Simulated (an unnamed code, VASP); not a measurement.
AlN in VASP and in the unnamed code

```
Al N
1.0
    -1.63784    2.83682    0.00000
     0.00000    0.00000    4.10063
     4.91352    2.83682    0.00000
Al N
4 4
Direct
  0.55542 0.75000 0.28609
  0.00000 0.75000 0.66667
  0.00000 0.25000 0.33333
  0.50000 0.25000 0.83333
  0.50000 0.25000 0.16667
  0.00000 0.25000 0.66667
  0.00000 0.75000 0.33333
  0.50000 0.75000 0.83333
```

Alike in both runs: task single point; functional LDA; k mesh 8 × 6 × 4; occupations gaussian, width 0.05 eV; no spin polarisation.

|  | VASP | unnamed code |
| --- | --- | --- |
| version | VASP 6.6.1 | unnamed code |
| potentials or method | VASP PAW LDA potentials, release 64 (Al, N) | scalar-relativistic, plane waves, PAW |
| plane-wave cutoff (eV) | 520 | 420 |
| valence electrons in the cell | 32 | 32 |

```csv
,VASP,unnamed code,unnamed code less VASP
gap on the k mesh at the Fermi level (eV),2.28,2.28,+0.001
least direct gap on the mesh (eV),2.28,2.28,+0.001
pressure (GPa),16.4,15.4,-1.01
"traceless stress, the component that is largest in VASP (GPa)",27.28,26.54,-0.734
rms of the force components (eV/Å),4.404,4.338,-0.0661
```

The unnamed code warns that its potentials were made for another functional, while VASP's fit it. LDA's correlation is that of Perdew and Zunger in VASP and of Perdew and Wang (1992) in the unnamed code. Atom by atom the forces differ by 0.069 eV/Å (rms over components).

Time and hardware:

|  | VASP | unnamed code |
| --- | --- | --- |
| wall time | not given | 15 s |
| run on | 1 core | 2 threads |
| processor | AMD EPYC 9R45 (Zen 5) | Arm Neoverse N1 |
| launch command | `mpirun -np 1 vasp_std > vasp.out` | `dft run input.yaml --threads 2 --pin off --max-ram 4096MiB --backend cpu --events-out ev --progress --plain --runs-dir out` |

Each run was timed once on a host shared with other jobs, which can slow it. A time includes anything else that the run computed. The unnamed code was a development build. These times show the scale of the cost.
